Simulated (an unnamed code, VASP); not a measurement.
Two plane-wave programs on Ca8F15

```xyz
23
Lattice="0.0000 5.2786 5.2786 5.2786 0.0000 5.2786 5.2786 5.2786 0.0000" Properties=species:S:1:pos:R:3 pbc="T T T"
Ca   -0.0001   -0.0001   -0.0001
Ca    2.6394    2.6394   -0.0001
Ca    2.6394   -0.0001    2.6394
Ca    5.2750    2.6429    2.6429
Ca   -0.0001    2.6394    2.6394
Ca    2.6429    5.2750    2.6429
Ca    2.6429    2.6429    5.2750
Ca    5.2750    5.2750    5.2750
F     1.3196    1.3196    3.9391
F     3.9590    3.9590    3.9589
F     3.9590    3.9590    1.3189
F     3.9589    1.3189    3.9589
F     6.5983    3.9391    6.5982
F     6.5990    3.9590    3.9589
F     9.2574    6.5982    6.5982
F     1.3189    3.9589    3.9589
F     3.9391    6.5983    6.5982
F     3.9590    6.5990    3.9589
F     6.5982    9.2574    6.5982
F     3.9589    3.9589    6.5990
F     6.5983    6.5983    9.2574
F     6.5983    6.5983    6.5983
F     9.2376    9.2376    9.2376
```

Alike in both runs: functional PBEsol; k mesh 2 × 2 × 2; occupations gaussian, width 0.02 eV; collinear spin.

The unnamed code relaxed the structure, and its values are those at the end. VASP's run is a single point on that final structure, the one shown.

|  | VASP | unnamed code |
| --- | --- | --- |
| version | VASP 6.6.1 | unnamed code |
| potentials or method | VASP PAW PBE potentials, release 64 (Ca_sv, F) | scalar-relativistic, plane waves, PAW |
| plane-wave cutoff (eV) | 520 | 420 |
| valence electrons in the cell | 185 | 185 |

```csv
,VASP,unnamed code,unnamed code less VASP
gap on the k mesh at the Fermi level (eV),0.85,0.86,+0.007
rms of the force components (eV/Å),0.008,0.003,-0.0043
net moment per atom (μB),0.04,0.04,0.000
size of the moment on the site where the two differ most (μB),0.05,0.03,-0.017
```

VASP's potentials were made for PBE, not for PBEsol, and the unnamed code warns of the same on its side. Site moments also hang on the region over which each program counts them.

The k mesh is coarse, so the values compare programs but aren't converged.

Cost of the runs:

- unnamed code: 11 s of wall time on 4 threads of an Intel Xeon Platinum 8488C (Sapphire Rapids), started by `dft run input.yaml --threads 4 --pin off --max-ram 10240MiB --backend cpu --events-out ev --progress --plain --runs-dir out`.

Each run was timed once on a host shared with other jobs, which can slow it. The unnamed code's time covers its whole relaxation, of 3 steps. The unnamed code was a development build. These times show the scale of the cost.
